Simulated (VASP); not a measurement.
# CaSe in VASP: notebook, part 2 of 2

VASP 6.6.1. The steps go on from the part before.

**3. Single point, PBE (last atom moved by 0.04 Å along z, cell strained by +1.5% along z)**

INCAR reads:

```
SYSTEM = CaSe
GGA = PE
ISMEAR = 0
SIGMA = 0.03
LWAVE = .FALSE.
LCHARG = .FALSE.
ISIF = 2
PREC = Accurate
LASPH = .TRUE.
LREAL = .FALSE.
ALGO = Normal
EDIFF = 1E-6
NELM = 120
GGA_COMPAT = .FALSE.
ENCUT = 340
EFERMI = MIDGAP
```

KPOINTS reads:

```
Automatic mesh
0
Gamma
  7 7 7
  0 0 0
```

POSCAR reads:

```
CaSe
1.0
    0.0000000000      2.9560000000      3.0003400000
    2.9560000000      0.0000000000      3.0003400000
    2.9560000000      2.9560000000      0.0000000000
Se Ca
1 1
Direct
    0.5000000000      0.5000000000      0.5000000000
    0.0067659000      0.0067659000     -0.0067659000
```

Potentials or basis: VASP PAW PBE potentials, release 64 (Se, Ca_sv).

On the command line:

```console
cat potpaw_PBE.64/Se/POTCAR potpaw_PBE.64/Ca_sv/POTCAR > POTCAR
mpirun -np 1 vasp_std > vasp.out
```

Run time: 9.6 s. Hardware: 1 thread of AMD EPYC 9R45 (Zen 5), shared host; peak memory 0.13 GiB.

The run converged. Its results:

```yaml
Free_energy: -9.4836 eV
Pressure: 0.6 GPa
Largest_force: 0.102 eV/Å
Band_gap_on_the_k_mesh: 2.12 eV (least direct gap 2.98 eV)
```

Forces on the atoms (eV/Å):
```
Se   0.000  0.000  0.102
Ca   0.000  0.000 -0.102
```

Stress tensor (GPa, compression positive):
```
 0.97  0.00  0.00
 0.00  0.97  0.00
 0.00  0.00 -0.24
```

Levels at points of the mesh, in eV from the valence-band top:
| k point | band 6 | band 7 | band 8 | band 9 | band 10 | band 11 |
| --- | --- | --- | --- | --- | --- | --- |
| (0.00, 0.00, 0.00) | -0.01 | 0.00 | 0.00 | 3.26 | 3.65 | 3.75 |

Caveat: the cell differs from its parent crystal (last atom moved by 0.04 Å along z, cell strained by +1.5% along z).

**4. Single point, PBE (last atom moved by 0.04 Å along z, cell strained by +1.5% along z)**

Changes to INCAR since step 3:

```diff
@@ -11,6 +11,6 @@
 ALGO = Normal
-EDIFF = 1E-6
+EDIFF = 1E-8
 NELM = 120
 GGA_COMPAT = .FALSE.
-ENCUT = 340
+ENCUT = 660
 EFERMI = MIDGAP
```

KPOINTS reads:

```
Automatic mesh
0
Gamma
  13 13 13
  0 0 0
```

POSCAR is that of step 3.

On the command line:

```console
cat potpaw_PBE.64/Se/POTCAR potpaw_PBE.64/Ca_sv/POTCAR > POTCAR
mpirun -np 1 vasp_std > vasp.out
```

It took 1.8 min on 1 thread of AMD EPYC 9R45 (Zen 5), shared host; peak memory 0.33 GiB.

Results (log left out):

| Quantity | Value |
| --- | --- |
| Free energy | -9.4808 eV |
| Pressure | 0.6 GPa |
| Largest force | 0.102 eV/Å |
| Band gap on the k mesh | 2.08 eV (least direct gap 2.96 eV) |

Forces in eV/Å, atoms in the order of the input:
```
Se   0.000  0.000  0.102
Ca   0.000  0.000 -0.102
```

Stress tensor (GPa, compression positive):
```
 1.05  0.00  0.00
 0.00  1.05  0.00
 0.00  0.00 -0.16
```

Levels at points of the mesh, in eV from the valence-band top:
```
           k point  band 6  band 7  band 8  band 9  band 10  band 11
(0.00, 0.00, 0.00)   -0.01    0.00    0.00    3.26     3.65     3.75
```

Caveat: the cell differs from its parent crystal (last atom moved by 0.04 Å along z, cell strained by +1.5% along z).

**5. Single point, r2SCAN**

This run uses another cell than the first one, of 24.28 Å³/atom.

POSCAR reads:

```
CaSe
1.0
    0.0000000000      2.8956565374      2.8956565374
    2.8956565374      0.0000000000      2.8956565374
    2.8956565374      2.8956565374      0.0000000000
Se Ca
1 1
Direct
    0.5000000000      0.5000000000      0.5000000000
    0.0000000000      0.0000000000      0.0000000000
```

INCAR.step1 reads:

```
SYSTEM = CaSe
ALGO = Normal ; EDIFF = 1E-5
ENCUT = 550 ; GGA = PE
GGA_COMPAT = .FALSE. ; ISMEAR = -1
LASPH = .TRUE. ; LCHARG = .FALSE.
LREAL = .FALSE. ; LWAVE = .TRUE.
NBANDS = 15 ; NELM = 120
PREC = Accurate ; SIGMA = 0.05
```

INCAR.step2 reads:

```
SYSTEM = CaSe
ALGO = Normal ; EDIFF = 1E-6
ENCUT = 550 ; GGA_COMPAT = .FALSE.
ISIF = 2 ; ISMEAR = -1
ISTART = 1 ; LASPH = .TRUE.
LCHARG = .FALSE. ; LMIXTAU = .TRUE.
LREAL = .FALSE. ; LWAVE = .FALSE.
METAGGA = R2SCAN ; NBANDS = 15
NELM = 120 ; PREC = Accurate
SIGMA = 0.05
```

KPOINTS reads:

```
k-points
0
G
  8 8 8
  0 0 0
```

Potentials or basis: VASP PAW PBE potentials, release 64 (Se, Ca_sv).

On the command line:

```console
cat potpaw_PBE.64/Se/POTCAR potpaw_PBE.64/Ca_sv/POTCAR > POTCAR
cp INCAR.step1 INCAR
mpirun -np 1 vasp_std > vasp.out
cp INCAR.step2 INCAR
mpirun -np 1 vasp_std > vasp.out
```

OUTCAR:

```text
SYSTEM = CaSe
   EDIFF = 1E-6
   ENCUT = 550
   ISIF = 2
   ISMEAR = -1
   ISTART = 1
   LASPH = .TRUE.
   LREAL = .FALSE.
   METAGGA = R2SCAN
   NELM = 120
   PREC = Accurate

 ion  position               nearest neighbor table
   1  0.500  0.500  0.500-   2 2.90   2 2.90   2 2.90   2 2.90   2 2.90   2 2.90
   2  0.000  0.000  0.000-   1 2.90   1 2.90   1 2.90   1 2.90   1 2.90   1 2.90

  LATTYP: Found a face centered cubic cell.
 ALAT       =     5.7913130748

  Lattice vectors:

[... 619 lines left out ...]

  FORCE on cell =-STRESS in cart. coord.  units (eV):
  Direction    XX          YY          ZZ          XY          YZ          ZX
  --------------------------------------------------------------------------------------
  -------------------------------------------------------------------------------------
  Total        1.4434686      1.4434686      1.4434686      0.0000000      0.0000000     -0.0000000
  in kB       47.6262949     47.6262949     47.6262949      0.0000000      0.0000000     -0.0000000
  external PRESSURE =      47.6262949 kB  Pullay stress =       0.0000000 kB

 VOLUME and BASIS-vectors are now :
 -----------------------------------------------------------------------------
  energy-cutoff  :      550.00
  volume of cell :       48.56
      direct lattice vectors                 reciprocal lattice vectors
     0.000000000  2.895656537  2.895656537    -0.172672412  0.172672412  0.172672412
     2.895656537  0.000000000  2.895656537     0.172672412 -0.172672412  0.172672412
     2.895656537  2.895656537  0.000000000     0.172672412  0.172672412 -0.172672412

 POSITION                                       TOTAL-FORCE (eV/Angst)
 -----------------------------------------------------------------------------------
      2.89566      2.89566      2.89566        -0.000000      0.000000     -0.000000
      0.00000      0.00000      0.00000         0.000000     -0.000000      0.000000
 -----------------------------------------------------------------------------------
    total drift:                                0.000000     -0.000000     -0.000000

  FREE ENERGIE OF THE ION-ELECTRON SYSTEM (eV)
  ---------------------------------------------------
  free  energy   TOTEN  =       -25.9241511337 eV

  energy  without entropy=      -25.9241511337  energy(sigma->0) =      -25.92415113
```

OUTCAR.step1:

```text
SYSTEM = CaSe
   EDIFF = 1E-5
   ENCUT = 550
   GGA = PE
   ISMEAR = -1
   LASPH = .TRUE.
   LREAL = .FALSE.
[... 651 lines left out ...]
      2.89566      2.89566      2.89566        -0.000000      0.000000      0.000000
      0.00000      0.00000      0.00000         0.000000     -0.000000     -0.000000
 -----------------------------------------------------------------------------------
    total drift:                                0.000000     -0.000000     -0.000000

  FREE ENERGIE OF THE ION-ELECTRON SYSTEM (eV)
  ---------------------------------------------------
  free  energy   TOTEN  =        -9.4191758438 eV

  energy  without entropy=       -9.4191758436  energy(sigma->0) =       -9.41917584
```

It took 1.9 min on 1 thread of Intel Xeon 8259CL, shared host; peak memory 0.2 GiB.

What came out:

| Quantity | Value |
| --- | --- |
| Free energy | -25.9242 eV |
| Pressure | 4.8 GPa |
| Band gap on the k mesh | 2.33 eV (least direct gap 3.34 eV) |

Levels at points of the mesh, in eV from the valence-band top:
```csv
k point,band 5,band 6,band 7,band 8,band 9,band 10,band 11,band 12
"(0.00, 0.00, 0.00)",-12.43,0.00,0.00,0.00,4.19,4.19,4.19,4.53
"(0.50, 0.00, 0.00)",-11.57,-3.53,-1.33,-1.33,5.23,6.28,6.28,6.28
"(0.50, 0.50, 0.00)",-11.75,-2.71,-1.01,-1.01,2.33,5.72,6.11,6.87
```

Caveat: the cell stands under pressure; the PAW data sets were made with another functional, which shifts forces and pressure a little.

**6. The runs side by side**

```csv
level,cell,k mesh,cutoff (eV),smearing,dipole correction,grid for exact exchange (PRECFOCK),share of exact exchange,tolerance level,purpose,gap on the mesh (eV),pressure (GPa),largest force (eV/Å)
PBE0,"a = 4.235 Å, angles 60.0°, 2 atoms, atomic positions A",6 × 6 × 6,520,fermi-dirac 0.05 eV,no,Normal,0.25,-,-,3.77,-1.2,-
PBE,"a = 4.212, b = 4.212, c = 4.180 Å, angles 60.2, 60.2, 59.5°, 2 atoms, atomic positions B",7 × 7 × 7,340,gaussian 0.03 eV,-,-,-,standard,stress,2.12,0.6,0.10
PBE,"a = 4.212, b = 4.212, c = 4.180 Å, angles 60.2, 60.2, 59.5°, 2 atoms, atomic positions B",13 × 13 × 13,660,gaussian 0.03 eV,-,-,-,standard,stress,2.08,0.6,0.10
r2SCAN,"a = 4.095 Å, angles 60.0°, 2 atoms, atomic positions A",8 × 8 × 8,550,fermi-dirac 0.05 eV,no,-,-,-,-,2.33,4.8,-
```

Alike in all rows: task single point; potentials or basis VASP PAW PBE potentials, release 64 (Se, Ca_sv); no spin polarisation.

Caveats: the PAW data sets were made with another functional, which shifts forces and pressure a little (at least some runs); the cell stands under pressure (at least some runs).

Absolute energies hang on the potentials; compare differences alone.
